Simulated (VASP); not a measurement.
# Ti (P6/mmm) in VASP: notebook, part 2 of 2

VASP 6.6.1. Earlier steps stand in the parts before.

## 3. Single point, PBEsol

This run uses another cell than the first one, of 16.66 Å³/atom.

INCAR reads:

```
  PREC = Accurate
  ENCUT = 550
  EDIFF = 1E-6
  ISMEAR = 0
  SIGMA = 0.15
  LREAL = False
  LASPH = True
  NELM = 300
  ALGO = All
  ISIF = 2
  LWAVE = False
  LCHARG = False
  GGA = PS
  NBANDS = 25
  GGA_COMPAT = False
  ISEARCH = 1
  KPAR = 4
```

KPOINTS reads:

```
regular mesh
0
Gamma
  12 12 14
```

POSCAR reads:

```
Ti
1.0
    4.5420000000      0.0000000000      0.0000000000
   -2.2710000000      3.9334873840      0.0000000000
    0.0000000000      0.0000000000      2.7983103216
Ti
3
Direct
    0.0000000000      0.0000000000      0.0000000000
    0.3333333333      0.6666666667      0.5000000000
    0.6666666667      0.3333333333      0.5000000000
```

Potentials or basis: VASP PAW PBE potentials, release 64 (Ti_sv).

The run is started by

```
cat potpaw_PBE.64/Ti_sv/POTCAR > POTCAR
mpirun -np 4 vasp_std > vasp.out
```

OUTCAR:

```text
PREC = Accurate
   ENCUT = 550
   EDIFF = 1E-6
   ISMEAR = 0
   LREAL = False
   LASPH = True
   NELM = 300
   ISIF = 2
   GGA = PS

 ion  position               nearest neighbor table
   1  0.000  0.000  0.000-
   2  0.333  0.667  0.500-   3 2.62   3 2.62   3 2.62
   3  0.667  0.333  0.500-   2 2.62   2 2.62   2 2.62

  LATTYP: Found a hexagonal cell.
 ALAT       =     4.5420000000
 C/A-ratio  =     0.6160965041

  Lattice vectors:

 A1 = (   4.5420000000,   0.0000000000,   0.0000000000)
 A2 = (  -2.2710000000,   3.9334873840,   0.0000000000)
 A3 = (   0.0000000000,   0.0000000000,   2.7983103216)

Analysis of symmetry for initial positions (statically):
=====================================================================
 Subroutine PRICEL returns:
 Original cell was already a primitive cell.

 Routine SETGRP: Setting up the symmetry group for a
 hexagonal supercell.

 Subroutine GETGRP returns: Found 24 space group operations
 (whereof 24 operations were pure point group operations)
 out of a pool of 24 trial point group operations.
[... 162 lines left out ...]
  free energy    TOTEN  =       -25.06950446 eV

  energy without entropy =      -25.03773092  energy(sigma->0) =      -25.05361769

 E-fermi :   8.5198     XC(G=0): -11.8343

 val. band max:        8.5172689195   @ k =   0.4167  -0.0000   0.1429
 cond. band min:       8.5298402592   @ k =   0.3333   0.0833   0.0000
 fundamental gap:      0.0125713397
 Fermi energy:         8.5198129970

 k-point     1 :       0.0000    0.0000    0.0000
  band No.  band energies     occupation
      1     -48.0619      2.00000
      2     -47.8084      2.00000
      3     -47.6305      2.00000
      4     -24.4871      2.00000
      5     -24.4871      2.00000
      6     -24.3985      2.00000
[... 661 lines left out ...]
     24      10.6629      0.00000
     25      11.3314      0.00000

 [... further k-points ...]

------------------------ aborting loop because EDIFF is reached ----------------------------------------

  FORCE on cell =-STRESS in cart. coord.  units (eV):
  Direction    XX          YY          ZZ          XY          YZ          ZX
  --------------------------------------------------------------------------------------
  -------------------------------------------------------------------------------------
  Total       -0.6125979     -0.6125979     -0.2461134      0.0000000     -0.0000000     -0.0000000
  in kB      -19.6320343    -19.6320343     -7.8872414      0.0000000     -0.0000000     -0.0000000
  external PRESSURE =     -15.7171034 kB  Pullay stress =       0.0000000 kB

 VOLUME and BASIS-vectors are now :
 -----------------------------------------------------------------------------
  energy-cutoff  :      550.00
  volume of cell :       49.99
      direct lattice vectors                 reciprocal lattice vectors
     4.542000000  0.000000000  0.000000000     0.220167327  0.127113666  0.000000000
    -2.271000000  3.933487384  0.000000000     0.000000000  0.254227331  0.000000000
     0.000000000  0.000000000  2.798310322     0.000000000  0.000000000  0.357358507

 POSITION                                       TOTAL-FORCE (eV/Angst)
 -----------------------------------------------------------------------------------
      0.00000      0.00000      0.00000         0.000000      0.000000     -0.000000
     -0.00000      2.62232      1.39916        -0.000000      0.000000     -0.000000
      2.27100      1.31116      1.39916         0.000000      0.000000      0.000000
 -----------------------------------------------------------------------------------
    total drift:                                0.000000      0.000000     -0.000000

  FREE ENERGIE OF THE ION-ELECTRON SYSTEM (eV)
  ---------------------------------------------------
  free  energy   TOTEN  =       -25.0695044568 eV

  energy  without entropy=      -25.0377299581  energy(sigma->0) =      -25.05361721
```

Run time: 2 min. Hardware: 4 MPI ranks of Intel Xeon Platinum 8259CL at 2.50GHz (Skylake/Cascade Lake), shared host; peak memory 0.45 GiB.

Results:

```
Free energy            : -25.0695 eV
Pressure               : -1.6 GPa
Band gap on the k mesh : zero (bands 18 and 19 overlap by 0.29 eV)
```

Stress tensor (GPa, compression positive):
```
-1.96  0.00  0.00
 0.00 -1.96  0.00
 0.00  0.00 -0.79
```

Caveat: the PAW data sets were made with another functional, which shifts forces and pressure a little.

## 4. Single point, PBEsol

This run uses another cell than the first one, of 17.65 Å³/atom.

INCAR reads:

```
SYSTEM = Ti
PREC = Accurate ; ENCUT = 550
EDIFF = 1E-6 ; ISMEAR = 0
SIGMA = 0.15 ; LREAL = .False.
LASPH = .True. ; NELM = 300
ALGO = All ; ISIF = 2
LWAVE = .False. ; LCHARG = .True.
GGA = PS ; LVHAR = .True.
NBANDS = 25 ; GGA_COMPAT = .False.
ISEARCH = 1 ; KPAR = 4
```

KPOINTS reads:

```
Automatic mesh
0
Gamma
  12 12 14
  0 0 0
```

POSCAR reads:

```
Ti
1.0
    4.5149169756      0.0000000000      0.0000000000
   -2.2574584878      3.9100327969      0.0000000000
    0.0000000000      0.0000000000      2.9998000000
Ti
3
Direct
    0.0000000000      0.0000000000      0.0000000000
    0.3333333333      0.6666666667      0.5000000000
    0.6666666667      0.3333333333      0.5000000000
```

The run is started by

```
cat potpaw_PBE.64/Ti_sv/POTCAR > POTCAR
mpirun -np 4 vasp_std > vasp.out
```

Wall time 69 s (4 MPI ranks of Intel Xeon Platinum 8375C at 2.90GHz (Ice Lake), shared host); peak memory 0.47 GiB.

The run converged. Its results:

| Item | Value |
| --- | --- |
| Free energy | -24.8941 eV |
| Pressure | -7.4 GPa |
| Band gap on the k mesh | zero (bands 18 and 19 overlap by 0.48 eV) |

Stress tensor (GPa, compression positive):
```
 -3.72   0.00   0.00
  0.00  -3.72   0.00
  0.00   0.00 -14.90
```

Levels at points of the mesh, in eV from the Fermi level:
| k point | band 14 | band 15 | band 16 | band 17 | band 18 | band 19 | band 20 | band 21 | band 22 | band 23 |
| --- | --- | --- | --- | --- | --- | --- | --- | --- | --- | --- |
| (0.00, 0.00, 0.00) | -1.97 | -0.63 | -0.63 | -0.52 | -0.52 | 0.32 | 1.00 | 1.28 | 1.29 | 1.36 |
| (0.50, 0.00, 0.00) | -3.47 | -2.55 | -0.42 | -0.24 | -0.23 | 0.19 | 0.46 | 0.80 | 1.34 | 1.43 |
| (0.00, 0.00, 0.50) | -2.10 | -2.00 | -2.00 | -1.59 | -1.59 | 1.09 | 1.09 | 1.25 | 1.25 | 2.86 |
| (0.50, 0.00, 0.50) | -2.13 | -1.55 | -1.13 | -0.93 | -0.77 | 0.38 | 0.66 | 0.67 | 0.92 | 2.13 |

Caveat: the stress differs along the axes, from -15 to -4 GPa; the PAW data sets were made with another functional, which shifts forces and pressure a little.

## 5. The runs side by side

```tsv
cell	gap on the mesh (eV)	pressure (GPa)
a = 4.650, b = 4.650, c = 3.067 Å, angles 90.0, 90.0, 120.0°, 3 atoms	none	-13.6
a = 4.542, b = 4.542, c = 2.798 Å, angles 90.0, 90.0, 120.0°, 3 atoms	none	-1.6
a = 4.515, b = 4.515, c = 3.000 Å, angles 90.0, 90.0, 120.0°, 3 atoms	none	-7.4
```

Alike in all rows: task single point; level PBEsol; potentials or basis VASP PAW PBE potentials, release 64 (Ti_sv); no spin polarisation; k mesh 12 × 12 × 14; cutoff (eV) 550; smearing gaussian 0.15 eV.

Caveats: the PAW data sets were made with another functional, which shifts forces and pressure a little; the stress differs along the axes, from -20 to -11 GPa (at least some runs); the stress differs along the axes, from -15 to -4 GPa (at least some runs).

Total energies depend on the potentials used, so only differences within one code and one set of settings carry meaning.
